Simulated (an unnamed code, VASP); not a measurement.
**One calculation of PbF2, two programs**

```
Pb F
1.0
     0.00000    2.94581    2.94581
     2.94581    0.00000    2.94581
     2.94581    2.94581    0.00000
Pb F
1 2
Cartesian
  0.0000 0.0000 0.0000
  1.4729 1.4729 1.4729
  4.4187 4.4187 4.4187
```

Alike in both runs: task single point; functional PBE-based screened hybrid with a share of 0.4 of exact exchange and HFSCREEN = 0.1; k mesh 4 × 4 × 4; no spin polarisation.

|  | VASP | unnamed code |
| --- | --- | --- |
| version | VASP 6.6.1 | unnamed code |
| potentials or method | VASP PAW PBE potentials, release 64 (Pb_d, F) | plane waves |
| plane-wave cutoff (eV) | 520 | 420 |
| occupations | gaussian, width 0.01 eV | fixed |
| valence electrons in the cell | 28 | 28 |

|  | VASP | unnamed code | unnamed code less VASP |
| --- | --- | --- | --- |
| gap on the k mesh at the Fermi level (eV) | 7.08 | 7.07 | -0.006 |
| pressure (GPa) | 1.2 | 1.4 | +0.18 |

VASP's potentials were made for PBE, not for PBE-based screened hybrid. The unnamed code's warnings: stress exchange threshold loose, stress scf threshold loose.

The k mesh is coarse, so the values compare programs but aren't converged. Spin-orbit coupling is off throughout.

Time and hardware:

- unnamed code: 8.3 s of wall time on 4 threads (processor not recorded), started by `dft run input.yaml --threads 4 --pin off --max-ram 3686MiB --backend cpu --events-out ev --progress --plain --runs-dir out`.

Each time is that of a single run on a host shared with other jobs, which can slow it. A run may also have computed things that aren't shown. The unnamed code was a development build. These times show the scale of the cost.
